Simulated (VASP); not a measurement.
# SiGe in VASP: notebook, part 2 of 2

VASP 6.6.1. Earlier steps stand in the parts before.

**3. Single point, PBE+D3(BJ) (layers slid over each other)**

Input file INCAR:

```
ALGO = Normal
DIPOL = 0.5 0.5 0.374
EDIFF = 1E-6
ENCUT = 410
GGA = PE
GGA_COMPAT = F
IDIPOL = 3
ISIF = 2
ISMEAR = 0
IVDW = 12
LASPH = T
LCHARG = T
LDIPOL = T
LELF = T
LREAL = F
LVACPOTAV = T
LVHAR = T
LWAVE = F
NBANDS = 26
NELM = 120
NELMDL = -8
PREC = Accurate
SIGMA = 0.1
```

Input file KPOINTS:

```
k-points
0
Gamma
  9 9 1
```

Input file POSCAR:

```
SiGe
1.0
    3.9206517267      0.0000000000      0.0000000000
   -1.9603258633      3.3953839947      0.0000000000
    0.0000000000      0.0000000000     18.6760188438
Si Ge
2 2
Direct
    0.3333333333      0.6666666667      0.2724354406
    0.1666666667      1.3333333333      0.5073896596
    0.6666666667      0.3333333333      0.2409507100
    0.5000000000      1.0000000000      0.4759049290
```

Potentials or basis: VASP PAW PBE potentials, release 64 (Si, Ge_d).

Command:

```sh
$ cat potpaw_PBE.64/Si/POTCAR potpaw_PBE.64/Ge_d/POTCAR > POTCAR
$ mpirun -np 1 vasp_std > vasp.out
```

OUTCAR:

```text
EDIFF = 1E-6
   ENCUT = 410
   GGA = PE
   ISIF = 2
   ISMEAR = 0
   IVDW = 12
   LASPH = T
   LREAL = F
   NELM = 120
   NELMDL = -8
   PREC = Accurate
 IVDW          = 12

 ion  position               nearest neighbor table
   1  0.333  0.667  0.272-   3 2.34   3 2.34   3 2.34
   2  0.167  0.333  0.507-   4 2.34   4 2.34   4 2.34
   3  0.667  0.333  0.241-   1 2.34   1 2.34   1 2.34
   4  0.500  0.000  0.476-   2 2.34   2 2.34   2 2.34

  LATTYP: Found a hexagonal cell.
 ALAT       =     3.9206517267
 C/A-ratio  =     4.7634985573

  Lattice vectors:

 A1 = (   3.9206517267,   0.0000000000,   0.0000000000)
 A2 = (  -1.9603258633,   3.3953839947,   0.0000000000)
 A3 = (   0.0000000000,   0.0000000000,  18.6760188438)

Analysis of symmetry for initial positions (statically):
=====================================================================
 Subroutine PRICEL returns:
 Original cell was already a primitive cell.

 Routine SETGRP: Setting up the symmetry group for a
 hexagonal supercell.

 Subroutine GETGRP returns: Found  2 space group operations
 (whereof  2 operations were pure point group operations)
 out of a pool of 24 trial point group operations.

The static configuration has the point symmetry C_1h.

Analysis of symmetry for dynamics (positions and initial velocities):
=====================================================================
 Subroutine PRICEL returns:
 Original cell was already a primitive cell.

 Routine SETGRP: Setting up the symmetry group for a
 hexagonal supercell.

 Subroutine GETGRP returns: Found  2 space group operations
 (whereof  2 operations were pure point group operations)
 out of a pool of 24 trial point group operations.

The dynamic configuration has the point symmetry C_1h.

 Subroutine INISYM returns: Found  2 space group operations
 (whereof  2 operations are pure point group operations),
 and found     1 'primitive' translations

[... 122 lines left out ...]
   GGA     = PE    functional components
   LHFCALC =     F    Hartree Fock is set to
   AEXX    =    0.0000 exact exchange contribution
   IVDW    =    12    specifies the selected vdW correction
   LEPSILON=     F    determine dielectric tensor
   LRPA    =     F    only Hartree local field effects (RPA)
 non-spin polarized calculation
 Gauss-broadening in eV      SIGMA  =   0.10
  energy-cutoff  :      410.00
  volume of cell :      248.62
 maximum number of plane-waves:      4741
 NGX is ok and might be reduce to    28
   NGX = 13   NGY = 13   NGZ = 61

 dipolmoment           0.000000      0.000000     -0.001660 electrons x Angstroem

 number of electron      36.0000029 magnetization

 dipolmoment           0.000000      0.000000      0.009039 electrons x Angstroem

 Free energy of the ion-electron system (eV)
  ---------------------------------------------------
  ext. energy  EPLUGINS =         0.00000000
  ---------------------------------------------------
  free energy    TOTEN  =       -17.59162661 eV

  energy without entropy =      -17.59153864  energy(sigma->0) =      -17.59158262

 E-fermi :  -1.1820     XC(G=0):  -4.3182

 val. band max:       -1.3681137074   @ k =   0.3333   0.3333   0.0000
 cond. band min:      -0.9953002595   @ k =   0.3333   0.3333   0.0000
 fundamental gap:      0.3728134478
 Fermi energy:        -1.1819889034

 k-point     1 :       0.0000    0.0000    0.0000
  band No.  band energies     occupation
      1     -25.5779      2.00000
      2     -25.5621      2.00000
      3     -25.5450      2.00000
      4     -25.5443      2.00000
      5     -25.5321      2.00000
      6     -25.5311      2.00000
[... 685 lines left out ...]
     25       4.6637      0.00000
     26       5.4276      0.00000

 [... further k-points ...]

------------------------ aborting loop because EDIFF is reached ----------------------------------------

 Edisp (eV)   -0.89999

 E8    (eV) :    -0.3977

  FORCE on cell =-STRESS in cart. coord.  units (eV):
  Direction    XX          YY          ZZ          XY          YZ          ZX
  --------------------------------------------------------------------------------------
  -------------------------------------------------------------------------------------
  Total      -0.28618    -0.26354    -0.98429    -0.00000    -0.29201    -0.00000
  in kB      -1.84421    -1.69834    -6.34308    -0.00000    -1.88181    -0.00000
  external pressure =       -3.30 kB  Pullay stress =        0.00 kB

 VOLUME and BASIS-vectors are now :
 -----------------------------------------------------------------------------
  energy-cutoff  :      410.00
  volume of cell :      248.62
      direct lattice vectors                 reciprocal lattice vectors
     3.920651727  0.000000000  0.000000000     0.255059635  0.147258749  0.000000000
    -1.960325863  3.395383995  0.000000000     0.000000000  0.294517498  0.000000000
     0.000000000  0.000000000 18.676018844     0.000000000  0.000000000  0.053544602

 POSITION                                       TOTAL-FORCE (eV/Angst)
 -----------------------------------------------------------------------------------
     -0.00000      2.26359      5.08801         0.000000      0.049842      0.201954
      0.00000      1.13179      9.47602        -0.000000     -0.012757     -0.024714
      1.96033      1.13179      4.50000         0.000000      0.021672      0.016558
      1.96033      0.00000      8.88801        -0.000000     -0.058757     -0.193799
 -----------------------------------------------------------------------------------
    total drift:                               -0.000003      0.000046      0.003421

  FREE ENERGIE OF THE ION-ELECTRON SYSTEM (eV)
  ---------------------------------------------------
  free  energy   TOTEN  =       -18.4916191580 eV

  energy  without entropy=      -18.4915311907  energy(sigma->0) =      -18.49157517

 vacuum level on the upper side and lower side of the slab         3.454         3.332
```

OSZICAR:

```text
N       E                     dE             d eps       ncg     rms          rms(c)
DAV:   1     0.231825834682E+03    0.23183E+03   -0.15805E+04  1530   0.156E+03
DAV:   2     0.149105047135E+02   -0.21692E+03   -0.21025E+03  1432   0.371E+02
DAV:   3    -0.167433070178E+02   -0.31654E+02   -0.31501E+02  1888   0.131E+02
[... 16 lines left out ...]
DAV:  20    -0.175915710641E+02   -0.13389E-03   -0.59125E-06  1166   0.707E-03    0.140E-03
DAV:  21    -0.175916136775E+02   -0.42613E-04   -0.29606E-06  1140   0.456E-03    0.877E-04
DAV:  22    -0.175916242081E+02   -0.10531E-04   -0.52724E-07  1210   0.209E-03    0.355E-04
DAV:  23    -0.175916258559E+02   -0.16478E-05   -0.42544E-08  1112   0.103E-03    0.244E-04
DAV:  24    -0.175916266072E+02   -0.75122E-06   -0.34811E-08  1104   0.739E-04
   1 F= -.18491619E+02 E0= -.18491575E+02  d E =-.879673E-04
```

stdout:

```text
POSCAR found type information on POSCAR SiGe
 POSCAR found :  2 types and       4 ions
 scaLAPACK will be used
 LDA part: xc-table for (Slater+PW92), standard interpolation
 POSCAR, INCAR and KPOINTS ok, starting setup
 FFT: planning ... GRIDC
 FFT: planning ... GRID_SOFT
 FFT: planning ... GRID
 WAVECAR not read
 entering main loop
 -----------------------------------------------------------------------------
|                                                                             |
|           W    W    AA    RRRRR   N    N  II  N    N   GGGG   !!!           |
|           W    W   A  A   R    R  NN   N  II  NN   N  G    G  !!!           |
|           W    W  A    A  R    R  N N  N  II  N N  N  G       !!!           |
|           W WW W  AAAAAA  RRRRR   N  N N  II  N  N N  G  GGG   !            |
|           WW  WW  A    A  R   R   N   NN  II  N   NN  G    G                |
|           W    W  A    A  R    R  N    N  II  N    N   GGGG   !!!           |
|                                                                             |
|     Did not find any points to average over, which means that no vacuum     |
|     field-free region was found. Please increase the size of  your cell     |
|     in the dimension of the dipole correction to obtain accurate            |
|     workfunction values.                                                    |
|                                                                             |
 -----------------------------------------------------------------------------
```

Wall time 96 s (1 thread of Intel Xeon 6975P-C (Granite Rapids), shared host); peak memory 0.35 GiB.

Results:

```yaml
Free_energy: -18.4916 eV
Largest_force: 0.208 eV/Å
Band_gap_on_the_k_mesh: 0.37 eV
Dispersion_energy_per_atom: -0.225 eV
```

Forces on the atoms (eV/Å):
```
Si   0.000  0.050  0.202
Si   0.000 -0.013 -0.025
Ge   0.000  0.022  0.017
Ge   0.000 -0.059 -0.194
```

Levels at points of the mesh, in eV from the valence-band top:
```csv
k point,band 14,band 15,band 16,band 17,band 18,band 19,band 20,band 21,band 22,band 23
"(0.00, 0.00, 0.00)",-2.62,-0.61,-0.61,-0.59,-0.59,1.46,1.48,2.31,3.66,3.67
```

Caveat: the cell differs from its parent crystal (layers slid over each other).

**4. Single point, PBE+D3(BJ) (layers slid over each other)**

Input file INCAR:

```
SYSTEM = SiGe
PREC = Accurate
ENCUT = 410
EDIFF = 1E-6
ISMEAR = 0
SIGMA = 0.1
LREAL = .False.
LASPH = .True.
NELM = 120
ALGO = Normal
ISIF = 2
LWAVE = .False.
LCHARG = .False.
LDIPOL = .True.
IDIPOL = 3
DIPOL = 0.5 0.5 0.374
GGA = PE
IVDW = 12
NBANDS = 26
GGA_COMPAT = .False.
NELMDL = -8
```

Input file KPOINTS:

```
regular mesh
0
Gamma
  9 9 1
  0 0 0
```

Input file POSCAR:

```
SiGe
1.0
    3.9206517267      0.0000000000      0.0000000000
   -1.9603258633      3.3953839947      0.0000000000
    0.0000000000      0.0000000000     18.6760188438
Si Ge
2 2
Direct
    0.3333333333      0.6666666667      0.2724354406
    0.3333333333      1.1666666667      0.5073896596
    0.6666666667      0.3333333333      0.2409507100
    0.6666666667      0.8333333333      0.4759049290
```

Potentials or basis: VASP PAW PBE potentials, release 64 (Si, Ge_d).

Command:

```sh
$ cat potpaw_PBE.64/Si/POTCAR potpaw_PBE.64/Ge_d/POTCAR > POTCAR
$ mpirun -np 1 vasp_std > vasp.out
```

OUTCAR:

```text
SYSTEM = SiGe
   PREC = Accurate
   ENCUT = 410
   EDIFF = 1E-6
   ISMEAR = 0
   LREAL = .False.
   LASPH = .True.
   NELM = 120
   ISIF = 2
   GGA = PE
   IVDW = 12
   NELMDL = -8
 IVDW          = 12

 ion  position               nearest neighbor table
   1  0.333  0.667  0.272-   3 2.34   3 2.34   3 2.34
   2  0.333  0.167  0.507-   4 2.34   4 2.34   4 2.34
   3  0.667  0.333  0.241-   1 2.34   1 2.34   1 2.34
   4  0.667  0.833  0.476-   2 2.34   2 2.34   2 2.34

  LATTYP: Found a hexagonal cell.
 ALAT       =     3.9206517267
 C/A-ratio  =     4.7634985573

  Lattice vectors:

 A1 = (   3.9206517267,   0.0000000000,   0.0000000000)
 A2 = (  -1.9603258633,   3.3953839947,   0.0000000000)
 A3 = (   0.0000000000,   0.0000000000,  18.6760188438)

Analysis of symmetry for initial positions (statically):
=====================================================================
 Subroutine PRICEL returns:
 Original cell was already a primitive cell.

 Routine SETGRP: Setting up the symmetry group for a
 hexagonal supercell.

 Subroutine GETGRP returns: Found  2 space group operations
[... 177 lines left out ...]
 fundamental gap:      0.2021341090
 Fermi energy:        -1.1834587379

 k-point     1 :       0.0000    0.0000    0.0000
  band No.  band energies     occupation
      1     -25.5692      2.00000
      2     -25.5618      2.00000
      3     -25.5367      2.00000
      4     -25.5364      2.00000
      5     -25.5311      2.00000
      6     -25.5301      2.00000
[... 685 lines left out ...]
     25       4.6372      0.00000
     26       5.3472      0.00000

 [... further k-points ...]

------------------------ aborting loop because EDIFF is reached ----------------------------------------

 vacuum level on the upper side and lower side of the slab       (xc-potential included)        -0.076        -0.164

 Edisp (eV)   -0.90040

 E8    (eV) :    -0.3979

  FORCE on cell =-STRESS in cart. coord.  units (eV):
  Direction    XX          YY          ZZ          XY          YZ          ZX
  --------------------------------------------------------------------------------------
  -------------------------------------------------------------------------------------
  Total      -0.32547    -0.24344    -1.03080    -0.07104    -0.10322    -0.17878
  in kB      -2.09744    -1.56878    -6.64282    -0.45783    -0.66519    -1.15214
  external pressure =       -3.44 kB  Pullay stress =        0.00 kB

 VOLUME and BASIS-vectors are now :
 -----------------------------------------------------------------------------
  energy-cutoff  :      410.00
  volume of cell :      248.62
      direct lattice vectors                 reciprocal lattice vectors
     3.920651727  0.000000000  0.000000000     0.255059635  0.147258749  0.000000000
    -1.960325863  3.395383995  0.000000000     0.000000000  0.294517498  0.000000000
     0.000000000  0.000000000 18.676018844     0.000000000  0.000000000  0.053544602

 POSITION                                       TOTAL-FORCE (eV/Angst)
 -----------------------------------------------------------------------------------
     -0.00000      2.26359      5.08801         0.046150      0.026645      0.201728
      0.98016      0.56590      9.47602         0.003241      0.001871     -0.033009
      1.96033      1.13179      4.50000         0.001224      0.000707      0.026870
      0.98016      2.82949      8.88801        -0.050615     -0.029223     -0.195589
 -----------------------------------------------------------------------------------
    total drift:                                0.000046      0.000029      0.002441

  FREE ENERGIE OF THE ION-ELECTRON SYSTEM (eV)
  ---------------------------------------------------
  free  energy   TOTEN  =       -18.4963335466 eV

  energy  without entropy=      -18.4953301196  energy(sigma->0) =      -18.49583183

 vacuum level on the upper side and lower side of the slab         3.348         3.273
```

OSZICAR:

```text
N       E                     dE             d eps       ncg     rms          rms(c)
DAV:   1     0.232819836905E+03    0.23282E+03   -0.15831E+04  1514   0.156E+03
DAV:   2     0.149302758952E+02   -0.21789E+03   -0.21068E+03  1462   0.366E+02
DAV:   3    -0.166840931914E+02   -0.31614E+02   -0.31424E+02  1866   0.131E+02
[... 16 lines left out ...]
DAV:  20    -0.175958821509E+02   -0.13338E-03   -0.56667E-06  1162   0.636E-03    0.131E-03
DAV:  21    -0.175959244611E+02   -0.42310E-04   -0.26418E-06  1180   0.433E-03    0.822E-04
DAV:  22    -0.175959359033E+02   -0.11442E-04   -0.66676E-07  1174   0.237E-03    0.275E-04
DAV:  23    -0.175959373916E+02   -0.14883E-05   -0.39014E-08  1118   0.106E-03    0.183E-04
DAV:  24    -0.175959382200E+02   -0.82844E-06   -0.40069E-08  1112   0.715E-04
   1 F= -.18496334E+02 E0= -.18495832E+02  d E =-.100343E-02
```

Run time: 89 s. Hardware: 1 thread of Intel Xeon 6975P-C (Granite Rapids), shared host; peak memory 0.35 GiB.

Results:

```yaml
Free_energy: -18.4963 eV
Largest_force: 0.209 eV/Å
Band_gap_on_the_k_mesh: 0.20 eV
Dispersion_energy_per_atom: -0.225 eV
```

Forces on the atoms (eV/Å):
```
Si   0.046  0.027  0.202
Si   0.003  0.002 -0.033
Ge   0.001  0.001  0.027
Ge  -0.051 -0.029 -0.196
```

Caveat: the cell differs from its parent crystal (layers slid over each other).

**5. The runs side by side**

```csv
cell,gap on the mesh (eV),largest force (eV/Å)
"as given, atomic positions A",0.54,0.13
"as given, atomic positions B",0.37,0.21
"as given, atomic positions C",0.20,0.21
```

Alike in all rows: task single point; level PBE+D3(BJ); potentials or basis VASP PAW PBE potentials, release 64 (Si, Ge_d); no spin polarisation; k mesh 9 × 9 × 1; cutoff (eV) 410; smearing gaussian 0.1 eV.

Absolute energies hang on the potentials; compare differences alone.
